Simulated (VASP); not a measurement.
# Hf (I4/mmm) in VASP: a series of runs

Runs on Hf. Level: PBEsol. Tasks: electric field gradients.

All numbers are computed with VASP 6.6.1; they aren't measurements. Logs are shortened: lines on timing, memory, paths and dates and some standing lists are left out, and cuts for length are marked.

## Step 1: The cell of the first run

The structure is tetragonal, space group I4/mmm (No. 139). The conventional cell has a = 3.108 Å, b = 3.108 Å, c = 4.440 Å, α = 90.00°, β = 90.00°, γ = 90.00°. Within 4.1 Å of Hf (site symmetry 4/mmm) lie 12 Hf at 3.11 to 3.12 Å.

This isn't the form of Hf at room conditions, which is hcp.

## Step 2: Electric field gradients, PBEsol (equal xx and yy strain of -1 %)

Input file INCAR:

```
SYSTEM = Hf
ALGO = Normal
EDIFF = 1E-8
ENCUT = 400
GGA = PS
GGA_COMPAT = .FALSE.
ISIF = 2
ISMEAR = -1
LASPH = .TRUE.
LCHARG = .FALSE.
LEFG = .TRUE.
LREAL = .FALSE.
LWAVE = .FALSE.
NBANDS = 11
NELM = 120
PREC = Accurate
SIGMA = 0.03
```

Input file KPOINTS:

```
k-points
0
G
  16 16 16
  0 0 0
```

Input file POSCAR:

```
Hf
1.0
    0.0000000000      2.1978000000      2.2200000000
    2.1978000000      0.0000000000      2.2200000000
    2.1978000000      2.1978000000      0.0000000000
Hf
1
Direct
    0.0000000000      0.0000000000      0.0000000000
```

Potentials or basis: VASP PAW PBE potentials, release 64 (Hf_pv).

Launch:

```
> cat potpaw_PBE.64/Hf_pv/POTCAR > POTCAR
> mpirun -np 1 vasp_std > vasp.out
```

OUTCAR:

```text
SYSTEM = Hf
   EDIFF = 1E-8
   ENCUT = 400
   GGA = PS
   ISIF = 2
   ISMEAR = -1
   LASPH = .TRUE.
   LREAL = .FALSE.
   NELM = 120
   PREC = Accurate

 ion  position               nearest neighbor table
   1  0.000  0.000  0.000-

  LATTYP: Found a body centered tetragonal cell.
 ALAT       =     3.1081585674
 C/A-ratio  =     1.4284985479

  Lattice vectors:

 A1 = (  -2.1978000000,   0.0000000000,   2.2200000000)
 A2 = (   2.1978000000,   0.0000000000,   2.2200000000)
 A3 = (   0.0000000000,   2.1978000000,  -2.2200000000)

Analysis of symmetry for initial positions (statically):
=====================================================================
 Subroutine PRICEL returns:
 Original cell was already a primitive cell.

 Routine SETGRP: Setting up the symmetry group for a
 body centered tetragonal supercell.

 Subroutine GETGRP returns: Found 16 space group operations
 (whereof 16 operations were pure point group operations)
 out of a pool of 16 trial point group operations.

The static configuration has the point symmetry D_4h.

Analysis of symmetry for dynamics (positions and initial velocities):
=====================================================================
 Subroutine PRICEL returns:
 Original cell was already a primitive cell.

 Routine SETGRP: Setting up the symmetry group for a
 body centered tetragonal supercell.

 Subroutine GETGRP returns: Found 16 space group operations
 (whereof 16 operations were pure point group operations)
 out of a pool of 16 trial point group operations.

The dynamic configuration has the point symmetry D_4h.

 Subroutine INISYM returns: Found 16 space group operations
 (whereof 16 operations are pure point group operations),
 and found     1 'primitive' translations

----------------------------------------------------------------------------------------

                                     Primitive cell

  volume of cell :      21.4466

  direct lattice vectors                    reciprocal lattice vectors
     0.000000000  2.197800000  2.220000000    -0.227500228  0.227500228  0.225225225
     2.197800000  0.000000000  2.220000000     0.227500228 -0.227500228  0.225225225
     2.197800000  2.197800000  0.000000000     0.227500228  0.227500228 -0.225225225

  length of vectors
     3.123895779  3.123895779  3.108158567     0.392732872  0.392732872  0.392732872

  position of ions in fractional coordinates (direct lattice)
     0.000000000  0.000000000  0.000000000

  ion indices of the primitive-cell ions
   primitive index   ion index
                 1           1

----------------------------------------------------------------------------------------

 KPOINTS: k-points

Automatic generation of k-mesh.
 Grid dimensions read from file:
 generate k-points for:   16   16   16

 Generating k-lattice:

  Cartesian coordinates                     Fractional coordinates (reciprocal lattice)
    -0.014218764  0.014218764  0.014076577     0.062500000  0.000000000  0.000000000
     0.014218764 -0.014218764  0.014076577     0.000000000  0.062500000  0.000000000
     0.014218764  0.014218764 -0.014076577     0.000000000  0.000000000  0.062500000

  Length of vectors
     0.024545805  0.024545805  0.024545805

  Shift w.r.t. Gamma in fractional coordinates (k-lattice)
     0.000000000  0.000000000  0.000000000

 Subroutine IBZKPT returns following result:
 ===========================================

 Found    349 irreducible k-points:

 Following reciprocal coordinates:
            Coordinates               Weight
  0.000000  0.000000  0.000000      1.000000
  0.062500  0.000000  0.000000      8.000000
  0.125000  0.000000  0.000000      8.000000
  0.187500  0.000000  0.000000      8.000000
  0.250000  0.000000  0.000000      8.000000
  0.312500  0.000000  0.000000      8.000000
[... 16 lines left out ...]
 -0.125000  0.062500  0.000000      8.000000
 -0.062500  0.062500  0.000000      4.000000
 [... further k-points ...]
   k-points           NKPTS =    349   k-points in BZ     NKDIM =    349   number of bands    NBANDS=     11
   number of dos      NEDOS =    301   number of ions     NIONS =      1
   total plane-waves  NPLWV =   8000
   dimension x,y,z NGX =    20 NGY =   20 NGZ =   20
   dimension x,y,z NGXF=    40 NGYF=   40 NGZF=   40
   ions per type =               1
   NGX,Y,Z   is equivalent  to a cutoff of  10.64, 10.64, 10.70 a.u.
   NGXF,Y,Z  is equivalent  to a cutoff of  21.29, 21.29, 21.39 a.u.
 SYSTEM =  Hf
   PREC   = accura    normal or accurate (medium, high low for compatibility)
   ISTART =      0    job   : 0-new  1-cont  2-samecut
   ICHARG =      2    charge: 1-file 2-atom 10-const
   ISPIN  =      1    spin polarized calculation?
   LNONCOLLINEAR =      F non collinear calculations
   LSORBIT =      F    spin-orbit coupling
   LASPH  =      T    aspherical Exc in radial PAW
   ENCUT  =  400.0 eV  29.40 Ry    5.42 a.u.   5.09  5.09  5.07*2*pi/ulx,y,z
   NELM   =    120;   NELMIN=  2; NELMDL= -5     # of ELM steps
   EDIFF  = 0.1E-07   stopping-criterion for ELM
   LREAL  =      F    real-space projection
   EDIFFG = 0.1E-06   stopping-criterion for IOM
   NSW    =      0    number of steps for IOM
   IBRION =     -1    ionic relax: 0-MD 1-quasi-New 2-CG
   NFREE  =      0    steps in history (QN), initial steepest desc. (CG)
   ISIF   =      2    stress and relaxation
   ISYM   =      2    0-nonsym 1-usesym 2-fastsym
   POTIM  = 0.5000    time-step for ionic-motion
   TEBEG  =    0.0;   TEEND  =   0.0 temperature during run
   PSTRESS=    0.0 pullay stress
   NELECT =      10.0000    total number of electrons
   NUPDOWN=      -1.0000    fix difference up-down
   EMIN   =  10.00;   EMAX   =-10.00  energy-range for DOS
   EFERMI =   0.00;   METHOD = LEGACY
   ISMEAR =    -1;   SIGMA  =   0.03  broadening in eV -4-tet -1-fermi 0-gaus
   EFERMI_NEDOS =   21; number of points for ismear=-14 and -15
   IALGO  =     38    algorithm
   IMIX   =      4    mixing-type and parameters
     AMIX     =   0.40;   BMIX     =  1.00
     AMIX_MAG =   1.60;   BMIX_MAG =  1.00
  volume/ion in A,a.u.               =      21.45       144.73
  Fermi-wavevector in a.u.,A,eV,Ry     =   1.269468  2.398947 21.926452  1.611549
  Thomas-Fermi vector in A             =   2.402508
   LORBIT       =      0    0 simple, 1 ext, 2 COOP (PROOUT), +10 PAW based schemes
   GGA     = PS    functional components
   LHFCALC =     F    Hartree Fock is set to
   AEXX    =    0.0000 exact exchange contribution
   IVDW    =     0    specifies the selected vdW correction
   LEPSILON=     F    determine dielectric tensor
   LRPA    =     F    only Hartree local field effects (RPA)
 non-spin polarized calculation
  energy-cutoff  :      400.00
  volume of cell :       21.45
 maximum number of plane-waves:       399
   NGX = 11   NGY = 11   NGZ = 11

 number of electron      10.0000004 magnetization

 Free energy of the ion-electron system (eV)
  ---------------------------------------------------
  ext. energy  EPLUGINS =         0.00000000
  ---------------------------------------------------
  free energy    TOTEN  =       -10.43361382 eV

  energy without entropy =      -10.42845945  energy(sigma->0) =      -10.43103664

 E-fermi :   4.8748     XC(G=0): -11.5875

 val. band max:        4.8708077257   @ k =  -0.1875   0.3125   0.1875
 cond. band min:       4.8786674461   @ k =  -0.3750   0.3125   0.1875
 fundamental gap:      0.0078597204
 Fermi energy:         4.8748107437

 k-point     1 :       0.0000    0.0000    0.0000
  band No.  band energies     occupation
      1     -24.9302      2.00000
      2     -24.9302      2.00000
      3     -24.9289      2.00000
      4      -2.4841      2.00000
      5       6.2021      0.00000
      6       6.3245      0.00000
      7       6.3245      0.00000
      8       9.1317      0.00000
      9       9.3103      0.00000
     10      16.3876      0.00000
     11      18.0731      0.00000

 k-point     2 :       0.0625    0.0000    0.0000
  band No.  band energies     occupation
      1     -24.9684      2.00000
      2     -24.9347      2.00000
      3     -24.9344      2.00000
      4      -2.3397      2.00000
      5       6.1208      0.00000
      6       6.3272      0.00000
      7       6.3946      0.00000
      8       9.0562      0.00000
      9       9.2277      0.00000
     10      16.7114      0.00000
     11      18.0729      0.00000

 k-point     3 :       0.1250    0.0000    0.0000
  band No.  band energies     occupation
      1     -25.0771      2.00000
      2     -24.9488      2.00000
      3     -24.9477      2.00000
      4      -1.9231      2.00000
      5       5.7625      0.00000
      6       6.4850      0.00000
      7       6.5705      0.00000
      8       8.9027      0.00000
      9       9.0508      0.00000
     10      17.5057      0.00000
     11      18.0696      0.00000

 k-point     4 :       0.1875    0.0000    0.0000
  band No.  band energies     occupation
      1     -25.2361      2.00000
      2     -24.9702      2.00000
      3     -24.9670      2.00000
      4      -1.2861      2.00000
      5       5.3270      0.00000
      6       6.6268      0.00000
      7       6.7312      0.00000
      8       8.8737      0.00000
      9       8.9789      0.00000
     10      17.3782      0.00000
     11      18.0780      0.00000
[... 239 lines left out ...]
 k-point    22 :      -0.1875    0.0625    0.0000
  band No.  band energies     occupation
      1     -25.3073      2.00000
      2     -25.0123      2.00000
      3     -24.9642      2.00000
      4      -0.9174      2.00000
      5       5.1097      0.00079
      6       6.5802      0.00000
      7       6.8742      0.00000
      8       8.5136      0.00000
      9       9.4242      0.00000
     10      17.3151      0.00000
     11      18.0801      0.00000

 k-point    23 :      -0.1250    0.0625    0.0000
  band No.  band energies     occupation
      1     -25.1447      2.00000
      2     -24.9827      2.00000
      3     -24.9463      2.00000
      4      -1.6069      2.00000
      5       5.5222      0.00000
      6       6.5549      0.00000
      7       6.7157      0.00000
      8       8.6121      0.00000
      9       9.1854      0.00000
     10      17.9812      0.00000
     11      18.0817      0.00000

 k-point    24 :      -0.0625    0.0625    0.0000
  band No.  band energies     occupation
      1     -25.0249      2.00000
      2     -24.9551      2.00000
      3     -24.9359      2.00000
      4      -2.1017      2.00000
      5       5.9287      0.00000
      6       6.4015      0.00000
      7       6.5002      0.00000
      8       8.9323      0.00000
      9       9.1340      0.00000
     10      17.2225      0.00000
     11      18.0715      0.00000

 [... further k-points ...]

------------------------ aborting loop because EDIFF is reached ----------------------------------------

  FORCE on cell =-STRESS in cart. coord.  units (eV):
  Direction    XX          YY          ZZ          XY          YZ          ZX
  --------------------------------------------------------------------------------------
  -------------------------------------------------------------------------------------
  Total        0.0082816      0.0082816     -0.0081346      0.0000000     -0.0000000      0.0000000
  in kB        0.6186756      0.6186756     -0.6076939      0.0000000     -0.0000000      0.0000000
  external PRESSURE =       0.2098857 kB  Pullay stress =       0.0000000 kB

 VOLUME and BASIS-vectors are now :
 -----------------------------------------------------------------------------
  energy-cutoff  :      400.00
  volume of cell :       21.45
      direct lattice vectors                 reciprocal lattice vectors
     0.000000000  2.197800000  2.220000000    -0.227500228  0.227500228  0.225225225
     2.197800000  0.000000000  2.220000000     0.227500228 -0.227500228  0.225225225
     2.197800000  2.197800000  0.000000000     0.227500228  0.227500228 -0.225225225

 POSITION                                       TOTAL-FORCE (eV/Angst)
 -----------------------------------------------------------------------------------
      0.00000      0.00000      0.00000         0.000000      0.000000      0.000000
 -----------------------------------------------------------------------------------
    total drift:                                0.000000     -0.000000     -0.000000

  FREE ENERGIE OF THE ION-ELECTRON SYSTEM (eV)
  ---------------------------------------------------
  free  energy   TOTEN  =       -10.4336138247 eV

  energy  without entropy=      -10.4284594510  energy(sigma->0) =      -10.43103664

 Electric field gradients (V/A^2)
---------------------------------------------------------------------
 ion       V_xx      V_yy      V_zz      V_xy      V_xz      V_yz
---------------------------------------------------------------------
   1       5.718     5.718   -11.436     0.000     0.000     0.000
---------------------------------------------------------------------

 Electric field gradients after diagonalization (V/A^2)
 (convention: |V_zz| > |V_xx| > |V_yy|)
----------------------------------------------------------------------
 ion       V_xx      V_yy      V_zz     asymmetry (V_yy - V_xx)/ V_zz
----------------------------------------------------------------------
   1       5.718     5.717   -11.436       0.000
----------------------------------------------------------------------

           NMR quadrupolar parameters

 Cq : quadrupolar parameter    Cq=e*Q*V_zz/h
 eta: asymmetry parameters     (V_yy - V_xx)/ V_zz
 Q  : nuclear electric quadrupole moment in mb (millibarn)
----------------------------------------------------------------------
 ion       Cq(MHz)       eta       Q (mb)
----------------------------------------------------------------------
   1      -0.028       0.000       1.000
----------------------------------------------------------------------
```

Run time: 38 s. Hardware: 1 thread of Intel Xeon (Emerald Rapids), shared host; peak memory 0.17 GiB.

Results:

* Free energy: -10.4336 eV
* Pressure: 0.0 GPa
* Band gap on the k mesh: zero (bands 5 and 6 overlap by 1.75 eV)
* Largest electric field gradient by atom: Hf -11.4 V/Å²

Stress tensor (GPa, compression positive):
```
 0.06  0.00  0.00
 0.00  0.06  0.00
 0.00  0.00 -0.06
```

Electric field gradients, principal values (V/Å²):
```
atom  least  middle  greatest (by size)
1 Hf  5.717   5.718             -11.436
```

Caveat: the cell differs from its parent crystal (equal xx and yy strain of -1 %); without QUAD_EFG the Cq values of the log hold for a quadrupole moment of 1 mb, not for the nuclei; the PAW data sets were made with another functional, which shifts forces and pressure a little; spin-orbit coupling is left out, which moves the levels of the heavy elements.

[end of part 1 of 2]
